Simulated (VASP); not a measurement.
# PtBr (Fm-3m) in VASP: further runs

PtBr is run at these levels: PBE; tasks: single point.

All numbers are computed with VASP 6.6.1; they aren't measurements. Logs are shortened: lines on timing, memory, paths and dates and some standing lists are left out, and cuts for length are marked.

## Step 1: The cell of the first run

The structure is cubic, space group Fm-3m (No. 225). Conventional cell: a = 5.982 Å, b = 5.982 Å, c = 5.982 Å, α = 90.00°, β = 90.00°, γ = 90.00°. Pt (site symmetry m-3m) has 6 Br at 2.99 Å within 3.9 Å. Within 3.9 Å of Br (site symmetry m-3m) lie 6 Pt at 2.99 Å.

The cell was generated, and may not be a known phase.

## Step 2: Single point, PBE

INCAR

```
  ALGO = Normal
  EDIFF = 1E-6
  ENCUT = 500
  GGA = PE
  GGA_COMPAT = F
  ISIF = 2
  ISMEAR = 0
  LASPH = T
  LCHARG = T
  LELF = T
  LREAL = F
  LVHAR = T
  LWAVE = F
  NBANDS = 16
  NELM = 120
  PREC = Accurate
  SIGMA = 0.1
```

KPOINTS

```
k-points
0
Gamma
  6 6 6
```

POSCAR

```
PtBr
1.0
    0.0000000000      2.9912273200      2.9912273200
    2.9912273200      0.0000000000      2.9912273200
    2.9912273200      2.9912273200      0.0000000000
Pt Br
1 1
Direct
    0.0000000000      0.0000000000      0.0000000000
    0.5000000000      0.5000000000      0.5000000000
```

Potentials or basis: VASP PAW PBE potentials, release 64 (Pt, Br).

Started as:

```sh
> cat potpaw_PBE.64/Pt/POTCAR potpaw_PBE.64/Br/POTCAR > POTCAR
> mpirun -np 1 vasp_std > vasp.out
```

OUTCAR:

```text
EDIFF = 1E-6
   ENCUT = 500
   GGA = PE
   ISIF = 2
   ISMEAR = 0
   LASPH = T
   LREAL = F
   NELM = 120
   PREC = Accurate

 ion  position               nearest neighbor table
   1  0.000  0.000  0.000-   2 2.99   2 2.99   2 2.99   2 2.99   2 2.99   2 2.99
   2  0.500  0.500  0.500-   1 2.99   1 2.99   1 2.99   1 2.99   1 2.99   1 2.99

  LATTYP: Found a face centered cubic cell.
 ALAT       =     5.9824546400

  Lattice vectors:

 A1 = (   0.0000000000,   2.9912273200,   2.9912273200)
 A2 = (   2.9912273200,   0.0000000000,   2.9912273200)
 A3 = (   2.9912273200,   2.9912273200,   0.0000000000)

Analysis of symmetry for initial positions (statically):
=====================================================================
 Subroutine PRICEL returns:
 Original cell was already a primitive cell.

 Routine SETGRP: Setting up the symmetry group for a
 face centered cubic supercell.

 Subroutine GETGRP returns: Found 48 space group operations
 (whereof 48 operations were pure point group operations)
 out of a pool of 48 trial point group operations.

The static configuration has the point symmetry O_h .

Analysis of symmetry for dynamics (positions and initial velocities):
=====================================================================
 Subroutine PRICEL returns:
 Original cell was already a primitive cell.

 Routine SETGRP: Setting up the symmetry group for a
 face centered cubic supercell.

 Subroutine GETGRP returns: Found 48 space group operations
 (whereof 48 operations were pure point group operations)
 out of a pool of 48 trial point group operations.

The dynamic configuration has the point symmetry O_h .

 Subroutine INISYM returns: Found 48 space group operations
 (whereof 48 operations are pure point group operations),
 and found     1 'primitive' translations

----------------------------------------------------------------------------------------

                                     Primitive cell

  volume of cell :      53.5277

  direct lattice vectors                    reciprocal lattice vectors
     0.000000000  2.991227320  2.991227320    -0.167155467  0.167155467  0.167155467
     2.991227320  0.000000000  2.991227320     0.167155467 -0.167155467  0.167155467
     2.991227320  2.991227320  0.000000000     0.167155467  0.167155467 -0.167155467

  length of vectors
     4.230234244  4.230234244  4.230234244     0.289521762  0.289521762  0.289521762

  position of ions in fractional coordinates (direct lattice)
     0.000000000  0.000000000  0.000000000
     0.500000000  0.500000000  0.500000000

  ion indices of the primitive-cell ions
   primitive index   ion index
                 1           1
                 2           2

----------------------------------------------------------------------------------------

 KPOINTS: k-points

Automatic generation of k-mesh.
 Grid dimensions read from file:
 generate k-points for:    6    6    6

 Generating k-lattice:

  Cartesian coordinates                     Fractional coordinates (reciprocal lattice)
    -0.027859245  0.027859245  0.027859245     0.166666667  0.000000000  0.000000000
     0.027859245 -0.027859245  0.027859245     0.000000000  0.166666667  0.000000000
     0.027859245  0.027859245 -0.027859245     0.000000000  0.000000000  0.166666667

  Length of vectors
     0.048253627  0.048253627  0.048253627

  Shift w.r.t. Gamma in fractional coordinates (k-lattice)
     0.000000000  0.000000000  0.000000000

 Subroutine IBZKPT returns following result:
 ===========================================

 Found     16 irreducible k-points:

 Following reciprocal coordinates:
            Coordinates               Weight
  0.000000  0.000000  0.000000      1.000000
  0.166667  0.000000  0.000000      8.000000
  0.333333  0.000000  0.000000      8.000000
  0.500000  0.000000  0.000000      4.000000
  0.166667  0.166667  0.000000      6.000000
  0.333333  0.166667  0.000000     24.000000
[... 8 lines left out ...]
 -0.333333  0.333333  0.166667     24.000000
 -0.333333  0.500000  0.166667     12.000000
   k-points           NKPTS =     16   k-points in BZ     NKDIM =     16   number of bands    NBANDS=     16
   number of dos      NEDOS =    301   number of ions     NIONS =      2
   total plane-waves  NPLWV =  32768
   dimension x,y,z NGX =    32 NGY =   32 NGZ =   32
   dimension x,y,z NGXF=    64 NGYF=   64 NGZF=   64
   ions per type =               1   1
   NGX,Y,Z   is equivalent  to a cutoff of  12.58, 12.58, 12.58 a.u.
   NGXF,Y,Z  is equivalent  to a cutoff of  25.15, 25.15, 25.15 a.u.
 SYSTEM =  unknown system
   PREC   = accura    normal or accurate (medium, high low for compatibility)
   ISTART =      0    job   : 0-new  1-cont  2-samecut
   ICHARG =      2    charge: 1-file 2-atom 10-const
   ISPIN  =      1    spin polarized calculation?
   LNONCOLLINEAR =      F non collinear calculations
   LSORBIT =      F    spin-orbit coupling
   LASPH  =      T    aspherical Exc in radial PAW
   ENCUT  =  500.0 eV  36.75 Ry    6.06 a.u.   7.71  7.71  7.71*2*pi/ulx,y,z
   NELM   =    120;   NELMIN=  2; NELMDL= -5     # of ELM steps
   EDIFF  = 0.1E-05   stopping-criterion for ELM
   LREAL  =      F    real-space projection
   EDIFFG = 0.1E-04   stopping-criterion for IOM
   NSW    =      0    number of steps for IOM
   IBRION =     -1    ionic relax: 0-MD 1-quasi-New 2-CG
   NFREE  =      0    steps in history (QN), initial steepest desc. (CG)
   ISIF   =      2    stress and relaxation
   ISYM   =      2    0-nonsym 1-usesym 2-fastsym
   POTIM  = 0.5000    time-step for ionic-motion
   TEBEG  =    0.0;   TEEND  =   0.0 temperature during run
   PSTRESS=    0.0 pullay stress
   NELECT =      17.0000    total number of electrons
   NUPDOWN=      -1.0000    fix difference up-down
   EMIN   =  10.00;   EMAX   =-10.00  energy-range for DOS
   EFERMI =   0.00;   METHOD = LEGACY
   ISMEAR =     0;   SIGMA  =   0.10  broadening in eV -4-tet -1-fermi 0-gaus
   EFERMI_NEDOS =   21; number of points for ismear=-14 and -15
   IALGO  =     38    algorithm
   IMIX   =      4    mixing-type and parameters
     AMIX     =   0.40;   BMIX     =  1.00
     AMIX_MAG =   1.60;   BMIX_MAG =  1.00
  volume/ion in A,a.u.               =      26.76       180.61
  Fermi-wavevector in a.u.,A,eV,Ry     =   1.116945  2.110720 16.974162  1.247566
  Thomas-Fermi vector in A             =   2.253563
   LORBIT       =      0    0 simple, 1 ext, 2 COOP (PROOUT), +10 PAW based schemes
   GGA     = PE    functional components
   LHFCALC =     F    Hartree Fock is set to
   AEXX    =    0.0000 exact exchange contribution
   IVDW    =     0    specifies the selected vdW correction
   LEPSILON=     F    determine dielectric tensor
   LRPA    =     F    only Hartree local field effects (RPA)
 non-spin polarized calculation
 Gauss-broadening in eV      SIGMA  =   0.10
  energy-cutoff  :      500.00
  volume of cell :       53.53
 maximum number of plane-waves:      1380
   NGX = 15   NGY = 15   NGZ = 15

 number of electron      17.0000004 magnetization

 Free energy of the ion-electron system (eV)
  ---------------------------------------------------
  ext. energy  EPLUGINS =         0.00000000
  ---------------------------------------------------
  free energy    TOTEN  =        -5.95931945 eV

  energy without entropy =       -5.93811643  energy(sigma->0) =       -5.94871794

 E-fermi :   3.2767     XC(G=0):  -9.5696

 val. band max:        3.2732168947   @ k =   0.5000   0.3333   0.1667
 cond. band min:       3.2844988790   @ k =  -0.3333   0.3333   0.0000
 fundamental gap:      0.0112819843
 Fermi energy:         3.2766902858

 k-point     1 :       0.0000    0.0000    0.0000
  band No.  band energies     occupation
      1     -12.5380      2.00000
      2       0.4308      2.00000
      3       0.4308      2.00000
      4       0.4308      2.00000
      5       1.7263      2.00000
      6       1.7263      2.00000
[... 8 lines left out ...]
     15      13.9843      0.00000
     16      13.9843      0.00000

 k-point     2 :       0.1667    0.0000    0.0000
  band No.  band energies     occupation
      1     -12.4633      2.00000
      2      -0.7115      2.00000
      3      -0.0841      2.00000
      4      -0.0841      2.00000
      5       1.8864      2.00000
      6       1.8864      2.00000
[... 8 lines left out ...]
     15      13.9496      0.00000
     16      13.9496      0.00000

 k-point     3 :       0.3333    0.0000    0.0000
  band No.  band energies     occupation
      1     -12.3067      2.00000
      2      -1.9144      2.00000
      3      -0.6559      2.00000
      4      -0.6559      2.00000
      5       2.1199      2.00000
      6       2.1199      2.00000
[... 8 lines left out ...]
     15      14.6397      0.00000
     16      14.6397      0.00000

 k-point     4 :       0.5000    0.0000    0.0000
  band No.  band energies     occupation
      1     -12.2243      2.00000
      2      -2.3676      2.00000
      3      -0.8649      2.00000
      4      -0.8649      2.00000
      5       2.2452      2.00000
      6       2.2452      2.00000
[... 8 lines left out ...]
     15      15.2363      0.00000
     16      15.2363      0.00000

 k-point     5 :       0.1667    0.1667    0.0000
  band No.  band energies     occupation
      1     -12.4436      2.00000
      2      -1.0001      2.00000
      3       0.1295      2.00000
      4       0.1295      2.00000
      5       1.6754      2.00000
      6       1.7844      2.00000
[... 8 lines left out ...]
     15      16.0025      0.00000
     16      16.0173      0.00000

 k-point     6 :       0.3333    0.1667    0.0000
  band No.  band energies     occupation
      1     -12.3252      2.00000
      2      -1.6343      2.00000
      3      -0.5000      2.00000
      4      -0.3311      2.00000
      5       1.7662      2.00000
      6       2.1186      2.00000
[... 8 lines left out ...]
     15      15.5146      0.00000
     16      15.7904      0.00000

 k-point     7 :       0.5000    0.1667    0.0000
  band No.  band energies     occupation
      1     -12.2226      2.00000
      2      -2.0626      2.00000
      3      -0.9023      2.00000
      4      -0.7471      2.00000
      5       2.0552      2.00000
      6       2.2793      2.00000
[... 8 lines left out ...]
     15      15.5314      0.00000
     16      16.1599      0.00000

 k-point     8 :      -0.3333    0.1667    0.0000
  band No.  band energies     occupation
      1     -12.2440      2.00000
      2      -2.0182      2.00000
      3      -0.8262      2.00000
      4      -0.7222      2.00000
      5       2.1452      2.00000
      6       2.1550      2.00000
[... 8 lines left out ...]
     15      15.3937      0.00000
     16      15.5843      0.00000

 k-point     9 :      -0.1667    0.1667    0.0000
  band No.  band energies     occupation
      1     -12.3661      2.00000
      2      -1.4654      2.00000
      3      -0.5611      2.00000
      4      -0.1996      2.00000
      5       1.9453      2.00000
      6       1.9586      2.00000
[... 8 lines left out ...]
     15      15.1849      0.00000
     16      15.2477      0.00000

 k-point    10 :       0.3333    0.3333    0.0000
  band No.  band energies     occupation
      1     -12.2815      2.00000
      2      -1.5829      2.00000
      3      -0.1645      2.00000
      4      -0.1645      2.00000
      5       1.4692      2.00000
      6       1.9033      2.00000
[... 8 lines left out ...]
     15      17.0277      0.00000
     16      17.5124      0.00000

 k-point    11 :       0.5000    0.3333    0.0000
  band No.  band energies     occupation
      1     -12.2186      2.00000
      2      -1.4570      2.00000
      3      -0.7516      2.00000
      4      -0.4475      2.00000
      5       1.6423      2.00000
      6       2.3072      2.00000
[... 8 lines left out ...]
     15      16.2512      0.00000
     16      16.8927      0.00000

 k-point    12 :      -0.3333    0.3333    0.0000
  band No.  band energies     occupation
      1     -12.1997      2.00000
      2      -1.6470      2.00000
      3      -1.0116      2.00000
      4      -0.7520      2.00000
      5       2.0211      2.00000
      6       2.2771      2.00000
[... 8 lines left out ...]
     15      14.7707      0.00000
     16      17.5051      0.00000

 k-point    13 :       0.5000    0.5000    0.0000
  band No.  band energies     occupation
      1     -12.2163      2.00000
      2      -1.3295      2.00000
      3      -0.2380      2.00000
      4      -0.2380      2.00000
      5       1.3696      2.00000
      6       1.9640      2.00000
[... 8 lines left out ...]
     15      16.8683      0.00000
     16      16.8683      0.00000

 k-point    14 :       0.5000    0.3333    0.1667
  band No.  band energies     occupation
      1     -12.2420      2.00000
      2      -1.7336      2.00000
      3      -0.7618      2.00000
      4      -0.5618      2.00000
      5       1.9158      2.00000
      6       2.1027      2.00000
[... 8 lines left out ...]
     15      15.8714      0.00000
     16      17.1378      0.00000

 k-point    15 :      -0.3333    0.3333    0.1667
  band No.  band energies     occupation
      1     -12.1997      2.00000
      2      -1.6645      2.00000
      3      -0.9308      2.00000
      4      -0.8155      2.00000
      5       2.0971      2.00000
      6       2.1590      2.00000
[... 8 lines left out ...]
     15      15.0355      0.00000
     16      16.6915      0.00000

 k-point    16 :      -0.3333    0.5000    0.1667
  band No.  band energies     occupation
      1     -12.1976      2.00000
      2      -1.1633      2.00000
      3      -1.0308      2.00000
      4      -0.6749      2.00000
      5       1.8734      2.00000
      6       2.1845      2.00000
[... 8 lines left out ...]
     15      15.7895      0.00000
     16      16.8214      0.00000

------------------------ aborting loop because EDIFF is reached ----------------------------------------

  FORCE on cell =-STRESS in cart. coord.  units (eV):
  Direction    XX          YY          ZZ          XY          YZ          ZX
  --------------------------------------------------------------------------------------
  -------------------------------------------------------------------------------------
  Total       -3.7358240     -3.7358240     -3.7358240      0.0000000      0.0000000      0.0000000
  in kB     -111.8198063   -111.8198063   -111.8198063      0.0000000      0.0000000      0.0000000
  external PRESSURE =    -111.8198063 kB  Pullay stress =       0.0000000 kB

 VOLUME and BASIS-vectors are now :
 -----------------------------------------------------------------------------
  energy-cutoff  :      500.00
  volume of cell :       53.53
      direct lattice vectors                 reciprocal lattice vectors
     0.000000000  2.991227320  2.991227320    -0.167155467  0.167155467  0.167155467
     2.991227320  0.000000000  2.991227320     0.167155467 -0.167155467  0.167155467
     2.991227320  2.991227320  0.000000000     0.167155467  0.167155467 -0.167155467

 POSITION                                       TOTAL-FORCE (eV/Angst)
 -----------------------------------------------------------------------------------
      0.00000      0.00000      0.00000        -0.000000     -0.000000     -0.000000
      2.99123      2.99123      2.99123         0.000000      0.000000      0.000000
 -----------------------------------------------------------------------------------
    total drift:                                0.000000     -0.000000     -0.000000

  FREE ENERGIE OF THE ION-ELECTRON SYSTEM (eV)
  ---------------------------------------------------
  free  energy   TOTEN  =        -5.9593194491 eV

  energy  without entropy=       -5.9381164347  energy(sigma->0) =       -5.94871794
```

It took 12 s on 1 thread of Intel Xeon (Emerald Rapids), shared host; peak memory 0.18 GiB.

What came out:

- Free energy: -5.9593 eV
- Pressure: -11.2 GPa
- Band gap on the k mesh: zero (an odd number of electrons rules out a gap without spin polarisation)

Caveat: the cell stands under tension; spin-orbit coupling is left out, which moves the levels of the heavy elements; an odd number of electrons without spin polarisation forces a metal; a magnetic or distorted state may lie lower.

## Step 3: Single point, PBE, collinear spin

This run uses another cell than the first one, of 20.45 Å³/atom.

INCAR

```
SYSTEM = PtBr
PREC = Accurate ; ENCUT = 500
EDIFF = 1E-6 ; ISMEAR = 0
SIGMA = 0.1 ; LREAL = .FALSE.
LASPH = .TRUE. ; NELM = 200
ALGO = Normal ; ISIF = 2
LWAVE = .FALSE. ; LCHARG = .TRUE.
ISPIN = 2 ; MAGMOM = 1 0
LORBIT = 11 ; LMAXMIX = 4
GGA = PE ; LELF = .TRUE.
LVHAR = .TRUE. ; NBANDS = 20
GGA_COMPAT = .FALSE.
```

KPOINTS

```
Automatic mesh
0
G
  6 6 6
  0 0 0
```

POSCAR

```
PtBr
1.0
    0.0000000000      2.7347015872      2.7347015872
    2.7347015872      0.0000000000      2.7347015872
    2.7347015872      2.7347015872      0.0000000000
Pt Br
1 1
Direct
    0.0000000000      0.0000000000      0.0000000000
    0.5000000000      0.5000000000      0.5000000000
```

Potentials or basis: VASP PAW PBE potentials, release 64 (Pt, Br).

Started as:

```sh
> cat potpaw_PBE.64/Pt/POTCAR potpaw_PBE.64/Br/POTCAR > POTCAR
> mpirun -np 1 vasp_std > vasp.out
```

Run time: 34 s. Hardware: 1 thread of Intel Xeon 8481C, shared host; peak memory 0.18 GiB.

It converged, with:

```
Free energy                                           : -6.5535 eV
Pressure                                              : -0.1 GPa
Net moment                                            : 0.07 μB per cell
Site moments                                          : Pt +0.05; Br +0.01 μB
Valence electrons inside the program's atomic spheres : Pt 9.04; Br 4.75
```

Levels at points of the mesh, in eV from the Fermi level:
Spin up:
```tsv
k point	band 7	band 8	band 9	band 10	band 11	band 12
(0.00, 0.00, 0.00)	-2.68	-2.68	-2.68	-1.00	9.76	10.41
(0.50, 0.00, 0.00)	-1.57	1.02	1.02	2.47	5.71	5.74
(0.50, 0.50, 0.00)	-1.52	-1.52	-1.40	-0.65	7.81	8.68
```
Spin down:
```csv
k point,band 5,band 6,band 7,band 8,band 9,band 10,band 11,band 12,band 13,band 14
"(0.00, 0.00, 0.00)",-2.66,-2.66,-2.66,-2.66,-2.66,-0.99,9.77,10.43,10.43,10.43
"(0.50, 0.00, 0.00)",-1.80,-1.80,-1.55,1.06,1.06,2.48,5.73,5.75,5.75,12.15
"(0.50, 0.50, 0.00)",-3.43,-2.24,-1.50,-1.50,-1.35,-0.64,7.82,8.69,11.15,11.15
```

Caveat: spin-orbit coupling is left out, which moves the levels of the heavy elements.

(Continued in part 2 of 2.)

The gap in the log of VASP goes by the Fermi energy; the results here count the filled bands.